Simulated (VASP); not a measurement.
Input of a VASP 6.6.1 run:

File POSCAR:

```
Al12Ag
1.0
    5.7275650000      0.0000000000      0.0000000000
    2.8637820000      4.9602170000      0.0000000000
    0.0000000000      0.0000000000     15.6765370000
Al Ag
12 1
Direct
    0.1666667000      0.1666667000      0.0637896000
    0.6666667000      0.1666667000      0.0637896000
    0.1666667000      0.6666667000      0.0637896000
    0.6666667000      0.6666667000      0.0637896000
   -0.1675017623      0.3337437577      0.2095334589
    0.3338604188      0.3337482646      0.2095307900
   -0.1666459590      0.8333248825      0.2152580202
    0.3338549503      0.8323935033      0.2095327570
    0.0065620153      0.0065352728      0.3573970174
    0.4869028491      0.0065483227      0.3573479295
    0.0065676943      0.4868943977      0.3573975475
    0.5002256662      0.4998816208      0.3556155265
   -0.1669640462      0.8334783282      0.4801937545
```

File INCAR.step1:

```
PREC = Accurate
ENCUT = 520
ISMEAR = 0
SIGMA = 0.15
LREAL = F
LASPH = T
NELM = 100
NBANDS = 36
GGA = PE
ALGO = Normal
EDIFF = 1E-4
LWAVE = T
LCHARG = F
```

Contents of INCAR.step2:

```
PREC = Accurate
ENCUT = 520
EDIFF = 1E-6
ISMEAR = 0
SIGMA = 0.15
LREAL = F
LASPH = T
NELM = 100
ALGO = Normal
ISIF = 2
LWAVE = F
LCHARG = T
METAGGA = R2SCAN
LMIXTAU = T
LELF = T
LVHAR = T
NBANDS = 36
ISTART = 1
```

KPOINTS

```
Automatic mesh
0
Gamma
  5 5 1
```

Potentials or basis: VASP PAW PBE potentials, release 64 (Al, Ag).

Run with:

```sh
$ cat potpaw_PBE.64/Al/POTCAR potpaw_PBE.64/Ag/POTCAR > POTCAR
$ cp INCAR.step1 INCAR
$ mpirun -np 1 vasp_std > vasp.out
$ cp INCAR.step2 INCAR
$ mpirun -np 1 vasp_std > vasp.out
```

(1) Predict the band gap on the k mesh.

(2) Predict the largest force.

Answers

(1) zero (an odd number of electrons rules out a gap without spin polarisation).

(2) 0.099 eV/Å.

Caveat: there is no dipole correction, which matters where the two faces differ; the PAW data sets were made with another functional, which shifts forces and pressure a little.

Time and hardware: the r2SCAN single point behind this (13 atoms in its input) took 19 min of wall time on one MPI rank of Intel Xeon 6975P-C (Granite Rapids). The host was shared with other jobs.
